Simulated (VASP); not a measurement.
Here is a VASP 6.6.1 calculation.

INCAR

```
PREC = Accurate
ENCUT = 500
EDIFF = 1E-6
ISMEAR = 0
SIGMA = 0.1
LREAL = False
LASPH = True
NELM = 120
ALGO = Normal
ISIF = 2
LWAVE = False
LCHARG = False
NBANDS = 16
GGA_COMPAT = False
```

KPOINTS

```
Automatic mesh
0
Gamma
  6 6 6
```

Contents of POSCAR:

```
InAs
1.0
    0.0000000000      3.0535616600      3.0535616600
    3.0535616600      0.0000000000      3.0535616600
    3.0535616600      3.0535616600      0.0000000000
In As
1 1
Direct
    0.2500000000      0.2500000000      0.2500000000
    0.0000000000      0.0000000000      0.0000000000
```

Potentials or basis: VASP PAW LDA potentials, release 64 (In_d, As).

The run is started by

```bash
$ cat potpaw_LDA.64/In_d/POTCAR potpaw_LDA.64/As/POTCAR > POTCAR
$ mpirun -np 1 vasp_std > vasp.out
```

Question: Predict the pressure.

Answer: -2.0 GPa.

Question: Estimate the band gap on the k mesh.

Answer: Zero (filled and empty bands touch).

Caveat: semilocal functionals underestimate gaps, and a narrow one can read as zero; spin-orbit coupling is left out, which moves the levels of the heavy elements.

The LDA single point behind this (2 atoms in its input) took 6.4 s of wall time on one MPI rank of Intel Xeon (Emerald Rapids). The host was shared with other jobs.
